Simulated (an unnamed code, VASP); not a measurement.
**Two plane-wave programs on TiB2N3**

Contents of INCAR:

```
SYSTEM = TiB2N3
PREC = Accurate
ENCUT = 520
EDIFF = 1E-7
ISMEAR = 0
SIGMA = 0.1
LREAL = .FALSE.
LASPH = .TRUE.
NELM = 150
ALGO = Normal
ISIF = 2
LWAVE = .FALSE.
LCHARG = .FALSE.
ISPIN = 2
MAGMOM = 1 0 0 0 0 0
LORBIT = 11
LMAXMIX = 4
GGA = PE
NBANDS = 30
```

File KPOINTS:

```
Automatic mesh
0
G
  6 6 6
  0 0 0
```

File POSCAR:

```
TiB2N3
1.0
    2.1616433300      1.2480253600      3.5126275500
   -2.1616433300      1.2480253600      3.5126275500
    0.0000000000     -2.4960507100      3.5126275500
Ti B N
1 2 3
Direct
    0.0000000000      0.0000000000      0.0000000000
    0.6170832500      0.6170832500      0.6170832500
    0.3829167500      0.3829167500      0.3829167500
    0.5000000000      0.0000000000      0.0000000000
    0.0000000000      0.5000000000      0.0000000000
    0.0000000000      0.0000000000      0.5000000000
```

Input for the unnamed code:

```yaml
crystal:
  lattice:
    - [2.16164333, 1.24802536, 3.51262755]
    - [-2.16164333, 1.24802536, 3.51262755]
    - [0.0, -2.49605071, 3.51262755]
  atoms:
    - { symbol: Ti, position: [0.0, 0.0, 0.0], spin: 1.0 }
    - { symbol: B, position: [0.61708325, 0.61708325, 0.61708325] }
    - { symbol: B, position: [0.38291675, 0.38291675, 0.38291675] }
    - { symbol: "N", position: [0.5, 0.0, 0.0] }
    - { symbol: "N", position: [0.0, 0.5, 0.0] }
    - { symbol: "N", position: [0.0, 0.0, 0.5] }
basis:
  ecutwfc: 420
kpoints:
  mp_grid: { grid: [6, 6, 6] }
hamiltonian:
  xc: pbe
scf:
  occupations: { method: gaussian, width: 0.1 }
  lower_state_search: "off"
output:
  forces: true
  stress: true
  eigenvalues: true
  populations: true
magnetization:
  spin_polarized: true
```

Change from the starting cell: species swapped into the Ce2AlFe3 type (R-3m, No. 166).

Alike in both runs: task single point; functional PBE; k mesh 6 × 6 × 6; occupations gaussian, width 0.1 eV; collinear spin.

|  | VASP | unnamed code |
| --- | --- | --- |
| version | VASP 6.6.1 | unnamed code |
| potentials or method | VASP PAW PBE potentials, release 64 (Ti_sv, B, N) | scalar-relativistic, plane waves, PAW |
| plane-wave cutoff (eV) | 520 | 420 |
| valence electrons in the cell | 33 | 33 |

VASP gave:

| Property | Result |
| --- | --- |
| gap on the k mesh at the Fermi level (eV) | none |
| pressure (GPa) | -11.2 |
| traceless stress, the component that is largest in VASP (GPa) | -12.29 |
| rms of the force components (eV/Å) | 0.143 |
| net moment per atom (μB) | 0.00 |

Question: Which values does the unnamed code return?

Answer: gap on the k mesh at the Fermi level (eV): none; pressure (GPa): -11.3; traceless stress, the component that is largest in VASP (GPa): -12.47; rms of the force components (eV/Å): 0.143; net moment per atom (μB): 0.00.

Atom by atom the forces differ by 0.000 eV/Å (rms over components). A gap of «none» marks a metal or a gap that the smearing closes. The functional is the same, so the differences come from potentials, cutoffs and numerics. The unnamed code's warnings: seeded moment not kept.

How long it took:

|  | unnamed code | VASP |
| --- | --- | --- |
| wall time | 7 s | not given |
| run on | 1 thread | 1 core |
| processor | Arm Neoverse V2 | Intel Xeon 8259CL |
| launch command | `dft run input.yaml --threads 1 --pin off --max-ram 2560MiB --backend cpu --events-out ev --progress --plain --runs-dir out` | `mpirun -np 1 vasp_std > vasp.out` |

Each time is that of a single run on a shared host, so it is rough. A run may also have computed things that aren't shown. The unnamed code was a development build. These times show the scale of the cost.
